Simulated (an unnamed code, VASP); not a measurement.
## Two plane-wave programs on Si4O

```
Si O
1.0
     3.83334    0.00000    0.00000
     0.00000    3.83334    0.00000
     0.00000    0.00000   21.10348
Si O
4 1
Direct
  0.00000 0.50000 0.18954
  0.00000 0.00000 0.25376
  0.50000 0.00000 0.32071
  0.50000 0.50000 0.38399
  0.75000 0.00000 0.48824
```

Alike in both runs: task single point; functional PBE; dispersion D3(BJ); k mesh 7 × 7 × 1; occupations gaussian, width 0.05 eV; collinear spin.

```csv
,VASP,unnamed code
version,VASP 6.6.1,unnamed code
potentials or method,"VASP PAW PBE potentials, release 64 (Si, O)","scalar-relativistic, plane waves, PAW"
plane-wave cutoff (eV),520,420
valence electrons in the cell,22,22
```

```tsv
	VASP	unnamed code	unnamed code less VASP
gap on the k mesh at the Fermi level (eV)	none	none	-
rms of the force components (eV/Å)	0.518	0.341	-0.1768
net moment per atom (μB)	0.01	0.35	+0.342
size of the moment on the site where the two differ most (μB)	0.16	1.60	+1.439
```

The net moments are unlike, so the other rows may belong to different states. Site moments also hang on the region over which each program counts them. Atom by atom the forces differ by 0.179 eV/Å (rms over components). A gap of «none» marks a metal or a gap that the smearing closes.

How long it took:

- unnamed code: 86 s of wall time on 1 thread of an Arm Neoverse N1, started by `dft run input.yaml --threads 1 --pin off --max-ram 3072MiB --backend cpu --events-out ev --progress --plain --runs-dir out`.

Each time is that of a single run on a shared host, so it is rough. A run may also have computed things that aren't shown. The unnamed code was a development build. These times show the scale of the cost.
